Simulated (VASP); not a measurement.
# AlSi16 (a cell with a defect) in VASP: notebook

AlSi16 (a cell with a defect) is run at these levels: PBE+D3(BJ); tasks: single point.

Everything below comes from runs of VASP 6.6.1. Logs are shortened: lines on timing, memory, paths and dates and some standing lists are left out, and cuts for length are marked.

**1. The cell of the first run**

The cell holds a defect, 17 atoms: a = 7.679 Å, b = 7.679 Å, c = 7.679 Å, α = 60.00°, β = 60.00°, γ = 60.00°.

**2. Single point, PBE+D3(BJ), collinear spin**

Contents of INCAR:

```
PREC = Accurate
ENCUT = 520
EDIFF = 1E-6
ISMEAR = -1
SIGMA = 0.02
LREAL = Auto
LASPH = T
NELM = 150
ALGO = Normal
ISIF = 2
LWAVE = F
LCHARG = F
ISPIN = 2
MAGMOM = 0 0 0 0 0 0 0 0 0 0 0 0 0 0 0 0 1
LORBIT = 11
GGA = PE
IVDW = 12
NBANDS = 52
```

Contents of KPOINTS:

```
Automatic mesh
0
Gamma
  2 2 2
```

Contents of POSCAR:

```
AlSi16
1.0
    0.0000000000      5.4300000000      5.4300000000
    5.4300000000      0.0000000000      5.4300000000
    5.4300000000      5.4300000000      0.0000000000
Si Al
16 1
Direct
    0.0407642726     -0.0054972376     -0.0403038674
    0.1559116022      0.1381399632      0.0903130755
   -0.0451933702      0.0415101289      0.4601841621
    0.0901565378      0.0891620626      0.6369337017
    0.0526519337      0.4973112339     -0.0286372007
    0.1303867403      0.6321546961      0.1196316759
    0.0386648250      0.4577440147      0.4823480663
    0.1095764273      0.6531123389      0.6071454880
    0.5012338858      0.0431307551     -0.0749171271
    0.6385451197      0.2079742173      0.0180294659
    0.4609944751     -0.0980294659      0.6357642726
    0.5749631676      0.1673572744      0.5671731123
    0.4998710866      0.4804235727      0.1404235727
    0.6675230203      0.6869152855      0.0634714549
    0.4630939227      0.5301657459      0.4768324125
    0.6744567219      0.5369981584      0.6889686924
    0.7065837937      0.7925690608      0.3127532228
```

Potentials or basis: VASP PAW PBE potentials, release 64 (Si, Al).

Command:

```sh
$ cat potpaw_PBE.64/Si/POTCAR potpaw_PBE.64/Al/POTCAR > POTCAR
$ mpirun -np 1 vasp_std > vasp.out
```

OUTCAR:

```text
PREC = Accurate
   ENCUT = 520
   EDIFF = 1E-6
   ISMEAR = -1
   LREAL = Auto
   LASPH = T
   NELM = 150
   ISIF = 2
   ISPIN = 2
   LORBIT = 11
   GGA = PE
   IVDW = 12
 IVDW          = 12

 ion  position               nearest neighbor table
   1  0.041  0.995  0.960-   4 2.09   6 2.29   2 2.44  10 2.59  11 2.92  17 3.03
   2  0.156  0.138  0.090-   9 2.19   5 2.26   3 2.38   1 2.44
   3  0.955  0.042  0.460-   4 2.31   2 2.38  12 2.39   8 2.45
   4  0.090  0.089  0.637-   1 2.09   3 2.31   7 2.36  11 2.46
   5  0.053  0.497  0.971-   2 2.26   6 2.28   8 2.32  14 2.45
   6  0.130  0.632  0.120-   5 2.28   1 2.29   7 2.30  13 2.53  17 2.70
   7  0.039  0.458  0.482-   6 2.30  16 2.35   4 2.36   8 2.50  17 2.87
   8  0.110  0.653  0.607-  15 2.22   5 2.32   3 2.45   7 2.50
   9  0.501  0.043  0.925-   2 2.19  12 2.27  14 2.28  10 2.49  11 3.10
  10  0.639  0.208  0.018-  13 2.27   9 2.49  16 2.54   1 2.59  17 2.80
  11  0.461  0.902  0.636-  12 2.33  16 2.37   4 2.46  17 2.50   1 2.92   9 3.10
  12  0.575  0.167  0.567-   9 2.27  15 2.29  11 2.33   3 2.39  13 3.08
  13  0.500  0.480  0.140-  14 2.21  10 2.27   6 2.53  15 2.65  16 2.90  12 3.08
  14  0.668  0.687  0.063-  13 2.21   9 2.28   5 2.45  17 2.60  15 2.66
  15  0.463  0.530  0.477-   8 2.22  12 2.29  13 2.65  14 2.66  17 2.83  16 2.85
  16  0.674  0.537  0.689-   7 2.35  11 2.37  17 2.52  10 2.54  15 2.85  13 2.90
  17  0.707  0.793  0.313-  11 2.50  16 2.52  14 2.60   6 2.70  10 2.80  15 2.83   7 2.87   1 3.03

  LATTYP: Found a face centered cubic cell.
 ALAT       =    10.8600000000

  Lattice vectors:

 A1 = (   0.0000000000,   5.4300000000,   5.4300000000)
 A2 = (   5.4300000000,   0.0000000000,   5.4300000000)
 A3 = (   5.4300000000,   5.4300000000,   0.0000000000)

Analysis of symmetry for initial positions (statically):
=====================================================================
 Subroutine PRICEL returns:
 Original cell was already a primitive cell.

 Routine SETGRP: Setting up the symmetry group for a
 face centered cubic supercell.

 Subroutine GETGRP returns: Found  1 space group operations
 (whereof  1 operations were pure point group operations)
 out of a pool of 48 trial point group operations.

The static configuration has the point symmetry C_1 .

Analysis of symmetry for dynamics (positions and initial velocities):
=====================================================================
 Subroutine PRICEL returns:
 Original cell was already a primitive cell.

 Routine SETGRP: Setting up the symmetry group for a
 face centered cubic supercell.

 Subroutine GETGRP returns: Found  1 space group operations
 (whereof  1 operations were pure point group operations)
 out of a pool of 48 trial point group operations.

The dynamic configuration has the point symmetry C_1 .

Analysis of structural, dynamic, and magnetic symmetry:
=====================================================================
 Subroutine PRICEL returns:
 Original cell was already a primitive cell.

 Routine SETGRP: Setting up the symmetry group for a
 face centered cubic supercell.

 Subroutine GETGRP returns: Found  1 space group operations
 (whereof  1 operations were pure point group operations)
 out of a pool of 48 trial point group operations.

The overall configuration has the point symmetry C_1 .

 Subroutine INISYM returns: Found  1 space group operations
 (whereof  1 operations are pure point group operations),
 and found     1 'primitive' translations

----------------------------------------------------------------------------------------

                                     Primitive cell

  volume of cell :     320.2060

  direct lattice vectors                    reciprocal lattice vectors
     0.000000000  5.430000000  5.430000000    -0.092081031  0.092081031  0.092081031
     5.430000000  0.000000000  5.430000000     0.092081031 -0.092081031  0.092081031
     5.430000000  5.430000000  0.000000000     0.092081031  0.092081031 -0.092081031

  length of vectors
     7.679179644  7.679179644  7.679179644     0.159489025  0.159489025  0.159489025

  position of ions in fractional coordinates (direct lattice)
     0.040764273  0.994502762  0.959696133
     0.155911602  0.138139963  0.090313075
     0.954806630  0.041510129  0.460184162
     0.090156538  0.089162063  0.636933702
[... 77 lines left out ...]
   NGXF,Y,Z  is equivalent  to a cutoff of  25.98, 25.98, 25.98 a.u.
 SYSTEM =  unknown system
   PREC   = accura    normal or accurate (medium, high low for compatibility)
   ISTART =      0    job   : 0-new  1-cont  2-samecut
   ICHARG =      2    charge: 1-file 2-atom 10-const
   ISPIN  =      2    spin polarized calculation?
   LNONCOLLINEAR =      F non collinear calculations
   LSORBIT =      F    spin-orbit coupling
   LASPH  =      T    aspherical Exc in radial PAW
   ENCUT  =  520.0 eV  38.22 Ry    6.18 a.u.  14.28 14.28 14.28*2*pi/ulx,y,z
   NELM   =    150;   NELMIN=  2; NELMDL= -5     # of ELM steps
   EDIFF  = 0.1E-05   stopping-criterion for ELM
   LREAL  =      T    real-space projection
   EDIFFG = 0.1E-04   stopping-criterion for IOM
   NSW    =      0    number of steps for IOM
   IBRION =     -1    ionic relax: 0-MD 1-quasi-New 2-CG
   NFREE  =      0    steps in history (QN), initial steepest desc. (CG)
   ISIF   =      2    stress and relaxation
   ISYM   =      2    0-nonsym 1-usesym 2-fastsym
   POTIM  = 0.5000    time-step for ionic-motion
   TEBEG  =    0.0;   TEEND  =   0.0 temperature during run
   PSTRESS=    0.0 pullay stress
   NELECT =      67.0000    total number of electrons
   NUPDOWN=      -1.0000    fix difference up-down
   EMIN   =  10.00;   EMAX   =-10.00  energy-range for DOS
   EFERMI =   0.00;   METHOD = LEGACY
   ISMEAR =    -1;   SIGMA  =   0.02  broadening in eV -4-tet -1-fermi 0-gaus
   EFERMI_NEDOS =   21; number of points for ismear=-14 and -15
   IALGO  =     38    algorithm
   IMIX   =      4    mixing-type and parameters
     AMIX     =   0.40;   BMIX     =  1.00
     AMIX_MAG =   1.60;   BMIX_MAG =  1.00
  volume/ion in A,a.u.               =      18.84       127.11
  Fermi-wavevector in a.u.,A,eV,Ry     =   0.971904  1.836632 12.852022  0.944597
  Thomas-Fermi vector in A             =   2.102159
   LORBIT       =     11    0 simple, 1 ext, 2 COOP (PROOUT), +10 PAW based schemes
   GGA     = PE    functional components
   LHFCALC =     F    Hartree Fock is set to
   AEXX    =    0.0000 exact exchange contribution
   IVDW    =    12    specifies the selected vdW correction
   LEPSILON=     F    determine dielectric tensor
   LRPA    =     F    only Hartree local field effects (RPA)
 spin polarized calculation
  energy-cutoff  :      520.00
  volume of cell :      320.21
 maximum number of plane-waves:      8646
 NGX is ok and might be reduce to    60

 number of electron      67.0000000 magnetization      -0.0603538

 number of electron      67.0000000 magnetization       0.0028473

 Free energy of the ion-electron system (eV)
  ---------------------------------------------------
  ext. energy  EPLUGINS =         0.00000000
  ---------------------------------------------------
  free energy    TOTEN  =       -83.25305108 eV

  energy without entropy =      -83.24311510  energy(sigma->0) =      -83.24808309

 E-fermi :   6.7197     XC(G=0):  -9.7327

 val. band max:        6.6960962659   @ k =   0.0000   0.0000   0.5000
 cond. band min:       6.7337639461   @ k =   0.5000   0.0000   0.5000
 fundamental gap:      0.0376676802
 Fermi energy:         6.7197043933

 spin component 1

 k-point     1 :       0.0000    0.0000    0.0000
  band No.  band energies     occupation
      1      -5.9522      1.00000
      2      -3.8425      1.00000
      3      -3.5706      1.00000
      4      -3.4064      1.00000
      5      -3.1866      1.00000
      6      -2.3394      1.00000
[... 373 lines left out ...]
     44      10.0727      0.00000
     45      10.2133      0.00000
 Fermi energy:         6.7197043933

 spin component 2

 k-point     1 :       0.0000    0.0000    0.0000
  band No.  band energies     occupation
      1      -5.9521      1.00000
      2      -3.8423      1.00000
      3      -3.5704      1.00000
      4      -3.4062      1.00000
      5      -3.1865      1.00000
      6      -2.3391      1.00000
[... 373 lines left out ...]
     44      10.0730      0.00000
     45      10.2135      0.00000
 [bands above 45 left out]

------------------------ aborting loop because EDIFF is reached ----------------------------------------

 Edisp (eV)   -5.59733

 E8    (eV) :    -2.3233

  FORCE on cell =-STRESS in cart. coord.  units (eV):
  Direction    XX          YY          ZZ          XY          YZ          ZX
  --------------------------------------------------------------------------------------
  -------------------------------------------------------------------------------------
  Total       6.67808    -1.12858     4.98215     2.48908    -3.98988    -4.63225
  in kB      33.41433    -5.64693    24.92862    12.45432   -19.96371   -23.17786
  external pressure =       17.57 kB  Pullay stress =        0.00 kB

 VOLUME and BASIS-vectors are now :
 -----------------------------------------------------------------------------
  energy-cutoff  :      520.00
  volume of cell :      320.21
      direct lattice vectors                 reciprocal lattice vectors
     0.000000000  5.430000000  5.430000000    -0.092081031  0.092081031  0.092081031
     5.430000000  0.000000000  5.430000000     0.092081031 -0.092081031  0.092081031
     5.430000000  5.430000000  0.000000000     0.092081031  0.092081031 -0.092081031

 POSITION                                       TOTAL-FORCE (eV/Angst)
 -----------------------------------------------------------------------------------
     10.61130      5.43250      5.62150         3.378217      1.451204     -1.105625
      1.24050      1.33700      1.59670         0.202787     -0.865491     -2.140180
      2.72420      7.68340      5.41000        -0.696905      0.629026     -0.608108
      3.94270      3.94810      0.97370        -2.280900     -1.543275      2.079221
      7.97490      5.56040      2.98630         0.483654     -1.552519      0.205693
      4.08220      1.35760      4.14060        -0.253893      0.880884      0.768430
[... 9 lines left out ...]
      6.65700      7.40340      6.57820         0.044194     -0.094833     -1.620995
      6.00190      5.53500      8.14040        -0.540637     -0.684767      0.236384
 -----------------------------------------------------------------------------------
    total drift:                                0.010058     -0.007702     -0.006016

  FREE ENERGIE OF THE ION-ELECTRON SYSTEM (eV)
  ---------------------------------------------------
  free  energy   TOTEN  =       -88.8503807318 eV

  energy  without entropy=      -88.8404447496  energy(sigma->0) =      -88.84541274

 total charge

# of ion       s       p       d       tot
------------------------------------------
    1        0.763   0.943   0.000   1.706
    2        0.750   0.967   0.000   1.718
    3        0.755   0.902   0.000   1.658
    4        0.766   0.959   0.000   1.726
    5        0.755   0.951   0.000   1.707
    6        0.753   0.942   0.000   1.696
[... 9 lines left out ...]
   16        0.778   0.845   0.000   1.623
   17        0.479   0.306   0.000   0.784
--------------------------------------------------
tot         12.769  14.873   0.000  27.643

 magnetization (x)

# of ion       s       p       d       tot
------------------------------------------
    1        0.000   0.000   0.000   0.000
    2       -0.000   0.000   0.000   0.000
    3        0.000  -0.000   0.000   0.000
    4        0.000   0.000   0.000   0.000
    5        0.000   0.000   0.000   0.000
    6        0.000   0.000   0.000   0.000
[... 9 lines left out ...]
   16        0.000   0.000   0.000   0.000
   17        0.000   0.000   0.000   0.000
--------------------------------------------------
tot          0.000   0.000   0.000   0.001
```

Run time: 4.4 min. Hardware: 1 thread of AMD EPYC 9R45 (Zen 5), shared host; peak memory 0.67 GiB.

What came out:

```
Free energy                                           : -88.8504 eV
Pressure                                              : 1.8 GPa
Largest force                                         : 3.839 eV/Å
Net moment                                            : 0.00 μB per cell
Valence electrons inside the program's atomic spheres : Si 1.71, 1.72, 1.66, 1.73, 1.70, 1.67, 1.63, 1.65, 1.69, 1.62 (each value once); Al 0.78
Dispersion energy per atom                            : -0.329 eV
```

Forces in eV/Å, atoms in the order of the input:
```
Si   3.378  1.451 -1.106
Si   0.203 -0.865 -2.140
Si  -0.697  0.629 -0.608
Si  -2.281 -1.543  2.079
Si   0.484 -1.553  0.206
Si  -0.254  0.881  0.768
Si   1.421  0.745  0.365
Si   0.078 -1.381 -0.769
Si   0.190  1.437  1.290
Si  -1.282  0.123  0.203
Si  -0.103 -0.637 -0.229
Si  -0.667  0.096  0.487
Si   0.489 -0.939 -1.437
Si   0.200  1.393  0.425
Si  -0.661  0.942  1.850
Si   0.044 -0.095 -1.621
Al  -0.541 -0.685  0.236
```

Caveat: the k points lie up to 0.50 Å⁻¹ apart; the atoms stand as in a frame of molecular dynamics.

**3. Single point, PBE+D3(BJ), collinear spin**

Edit INCAR of step 2 so:

```diff
@@ -11,3 +11,3 @@
 LWAVE = F
-LCHARG = F
+LCHARG = T
 ISPIN = 2
@@ -17,2 +17,4 @@
 IVDW = 12
+LELF = T
+LVHAR = T
 NBANDS = 52
```

KPOINTS is that of step 2.

Contents of POSCAR:

```
AlSi16
1.0
    0.0000000000      5.4300000000      5.4300000000
    5.4300000000      0.0000000000      5.4300000000
    5.4300000000      5.4300000000      0.0000000000
Si Al
16 1
Direct
   -0.0344383057      0.0464640884     -0.0427992634
    0.1317587477      0.1749447514      0.0754051565
   -0.0169889503      0.0583333333      0.4621454880
    0.1712615101      0.1135819521      0.5998618785
    0.0569889503      0.5452394107     -0.0590699816
    0.1358379374      0.6962983425      0.0891344383
    0.0323572744      0.4894475138      0.4831123389
    0.1182596685      0.6968784530      0.5849263352
    0.5261510129      0.0191712707     -0.0710865562
    0.6534438306      0.2431860037     -0.0507918969
    0.5036648250     -0.1081399632      0.6138858195
    0.6136279926      0.1724125230      0.5345672192
    0.4380662983      0.4158931860      0.2305893186
    0.6900736648      0.6271823204      0.0515101289
    0.4987937385      0.5378729282      0.4801197053
    0.6553591160      0.5290055249      0.6587661142
    0.7308287293      0.8121915285      0.2511602210
```

Potentials or basis: VASP PAW PBE potentials, release 64 (Si, Al).

Command:

```sh
$ cat potpaw_PBE.64/Si/POTCAR potpaw_PBE.64/Al/POTCAR > POTCAR
$ mpirun -np 1 vasp_std > vasp.out
```

It took 4.3 min on 1 thread of AMD EPYC 9R45 (Zen 5), shared host; peak memory 0.67 GiB.

Results (log left out):

```yaml
Free_energy: -89.3182 eV
Pressure: 0.1 GPa
Largest_force: 3.815 eV/Å
Net_moment: 0.00 μB per cell
Valence_electrons_inside_the_program's_atomic_spheres: Si 1.75, 1.62, 1.67, 1.69, 1.66, 1.61, 1.68, 1.60, 1.74, 1.65, 1.58 (each value once); Al 0.76
Dispersion_energy_per_atom: -0.330 eV
```

Forces on the atoms (eV/Å):
```
Si   0.011  2.519  2.865
Si  -0.920  0.437 -0.479
Si  -0.131 -0.288  1.109
Si  -0.174 -1.354 -0.771
Si   0.533  0.599 -0.347
Si  -1.143  1.196 -1.015
Si   0.762 -0.254  0.799
Si  -1.838 -0.137 -0.450
Si   0.309 -0.401 -0.094
Si   2.149 -1.416 -2.775
Si  -0.758  0.107  0.650
Si   0.352  0.738 -0.229
Si  -0.840  0.040  0.822
Si   1.627 -0.496 -0.755
Si  -0.950 -1.672  0.096
Si   0.704  0.619  1.542
Al   0.307 -0.235 -0.970
```

Stress tensor (GPa, compression positive):
```
-0.82 -1.90  0.03
-1.90  1.77 -1.03
 0.03 -1.03 -0.56
```

Levels at points of the mesh, in eV from the Fermi level:
Spin up:
```
           k point  band 31  band 32  band 33  band 34  band 35  band 36
(0.00, 0.00, 0.00)    -0.72    -0.62    -0.43    -0.06     0.06     0.40
(0.50, 0.00, 0.00)    -0.77    -0.69    -0.47    -0.18     0.51     0.87
(0.00, 0.50, 0.00)    -0.77    -0.55    -0.03     0.27     0.61     0.80
(0.00, 0.00, 0.50)    -0.84    -0.57    -0.33    -0.26     0.38     0.69
(0.50, 0.50, 0.50)    -1.05    -0.63    -0.49     0.14     0.43     0.77
(0.50, 0.50, 0.00)    -1.17    -0.78    -0.44     0.00     1.06     1.30
(0.00, 0.50, 0.50)    -1.18    -1.06    -0.35    -0.01     0.84     0.95
(0.50, 0.00, 0.50)    -1.14    -0.63    -0.57     0.27     0.60     1.23
```
Spin down:
| k point | band 31 | band 32 | band 33 | band 34 | band 35 | band 36 |
| --- | --- | --- | --- | --- | --- | --- |
| (0.00, 0.00, 0.00) | -0.72 | -0.62 | -0.43 | -0.06 | 0.06 | 0.40 |
| (0.50, 0.00, 0.00) | -0.77 | -0.69 | -0.47 | -0.18 | 0.51 | 0.87 |
| (0.00, 0.50, 0.00) | -0.77 | -0.55 | -0.03 | 0.27 | 0.62 | 0.80 |
| (0.00, 0.00, 0.50) | -0.84 | -0.57 | -0.33 | -0.26 | 0.38 | 0.69 |
| (0.50, 0.50, 0.50) | -1.05 | -0.63 | -0.49 | 0.14 | 0.43 | 0.77 |
| (0.50, 0.50, 0.00) | -1.17 | -0.78 | -0.44 | 0.00 | 1.06 | 1.30 |
| (0.00, 0.50, 0.50) | -1.18 | -1.06 | -0.35 | -0.01 | 0.84 | 0.95 |
| (0.50, 0.00, 0.50) | -1.14 | -0.63 | -0.57 | 0.27 | 0.60 | 1.23 |

Caveat: the k points lie up to 0.50 Å⁻¹ apart; the atoms stand as in a frame of molecular dynamics.
